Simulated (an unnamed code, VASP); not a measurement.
# Two plane-wave programs on Zr

```
Zr
1.0
     0.00000    2.25500    2.28883
     2.25500    0.00000    2.28883
     2.25500    2.25500    0.00000
Zr
1
Direct
  0.00000 0.00000 0.00000
```

Change from the starting cell: strain +0.0150 x Voigt [0, 0, 1, 0, 0, 0], atoms carried along.

Alike in both runs: task single point; functional r2SCAN; k mesh 18 × 18 × 18; occupations gaussian, width 0.15 eV; no spin polarisation.

```csv
,VASP,unnamed code
version,VASP 6.6.1,unnamed code
potentials or method,"VASP PAW PBE potentials, release 64 (Zr_sv)","scalar-relativistic, plane waves, PAW"
plane-wave cutoff (eV),520,500
valence electrons in the cell,12,12
```

```csv
,VASP,unnamed code,unnamed code less VASP
gap on the k mesh at the Fermi level (eV),none,none,-
pressure (GPa),0.2,0.2,-0.02
"traceless stress, the component that is largest in VASP (GPa)",-0.36,-0.36,+0.002
```

VASP's potentials were made for PBE, not for r2SCAN. A gap of «none» marks a metal or a gap that the smearing closes.
